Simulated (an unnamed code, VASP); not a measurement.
**AlB3Sb4: VASP beside the unnamed code**

Contents of INCAR:

```
  PREC = Accurate
  ENCUT = 500
  EDIFF = 1E-7
  ISMEAR = 0
  SIGMA = 0.2
  LREAL = False
  LASPH = True
  NELM = 120
  ALGO = Normal
  ISIF = 3
  LWAVE = False
  LCHARG = False
  GGA = PE
  IBRION = 2
  NSW = 80
  EDIFFG = -0.025
  GGA_COMPAT = False
  NELMIN = 4
```

Contents of KPOINTS:

```
regular mesh
0
Gamma
  6 6 2
```

POSCAR

```
AlB3Sb4
1.0
    3.8902604840     -0.0353547041      0.0729954219
   -0.0353547041      3.9077537612      0.0569105626
    0.2118266700      0.1651497405     11.0236817459
Al B Sb
1 3 4
Direct
   -0.0165246374      0.0071095015      0.5028588858
    0.0391861494     -0.0018746165      0.0206667802
    0.4720197846      0.4767021865      0.2278222434
    0.4552849194      0.5734832711      0.7598678555
    0.5535713605      0.0026773389      0.1221919551
   -0.0299764327      0.5085611202      0.3382835470
    0.4936738224     -0.0450292372      0.6647816238
    0.0327650338      0.4783704356      0.8635271093
```

Input for the unnamed code:

```yaml
crystal:
  lattice:
    - [3.890260484, -0.0353547041, 0.0729954219]
    - [-0.0353547041, 3.9077537612, 0.0569105626]
    - [0.21182667, 0.1651497405, 11.0236817459]
  atoms:
    - { symbol: Al, position: [-0.0165246374, 0.0071095015, 0.5028588858] }
    - { symbol: B, position: [0.0391861494, -0.0018746165, 0.0206667802] }
    - { symbol: B, position: [0.4720197846, 0.4767021865, 0.2278222434] }
    - { symbol: B, position: [0.4552849194, 0.5734832711, 0.7598678555] }
    - { symbol: Sb, position: [0.5535713605, 0.0026773389, 0.1221919551] }
    - { symbol: Sb, position: [-0.0299764327, 0.5085611202, 0.338283547] }
    - { symbol: Sb, position: [0.4936738224, -0.0450292372, 0.6647816238] }
    - { symbol: Sb, position: [0.0327650338, 0.4783704356, 0.8635271093] }
basis:
  ecutwfc: 420
kpoints:
  mp_grid: { grid: [6, 6, 2] }
hamiltonian:
  xc: pbe
scf:
  occupations: { method: gaussian, width: 0.2 }
  lower_state_search: "off"
output:
  forces: true
  stress: true
  eigenvalues: true
relax:
  adjacent_minimum: "off"
  f_tol: 0.025
  max_steps: 60
  cell: { stress_tol: 0.25 }
```

Change from the starting cell: cell x1, atoms moved at random (sigma 0.15 Å) and cell strained at random (1.5 %), then relaxed without symmetry.

Alike in both runs: task relaxation of cell and atoms; functional PBE; k mesh 6 × 6 × 2; occupations gaussian, width 0.2 eV; no spin polarisation.

|  | VASP | unnamed code |
| --- | --- | --- |
| version | VASP 6.6.1 | unnamed code |
| potentials or method | VASP PAW PBE potentials, release 64 (Al, B, Sb) | scalar-relativistic, plane waves, PAW |
| plane-wave cutoff (eV) | 500 | 420 |
| valence electrons in the cell | 32 | 72 |

```csv
,VASP,unnamed code,unnamed code less VASP
"gap on the k mesh at the Fermi level, each at its own relaxed structure (eV)",0.14,0.14,-0.008
relaxed volume (Å³/atom),21.07,20.98,-0.089
relaxed length of the cell vector where the two differ most in proportion (Å),11.222,11.193,-0.0287
```

VASP's potentials hold 32 valence electrons a cell and the unnamed code's 72, so a difference there can come from the potentials and not from the codes.

Neither program's run includes spin-orbit coupling.

Run times:

- unnamed code: 80 s of wall time on 1 thread of an Intel Xeon 6975P-C (Granite Rapids), started by `dft run input.yaml --threads 1 --pin off --max-ram 2560MiB --backend cpu --events-out ev --progress --plain --runs-dir out`.

Each run was timed once on a host shared with other jobs, which can slow it. The unnamed code's time covers its whole relaxation, of 6 steps. The unnamed code was a development build.
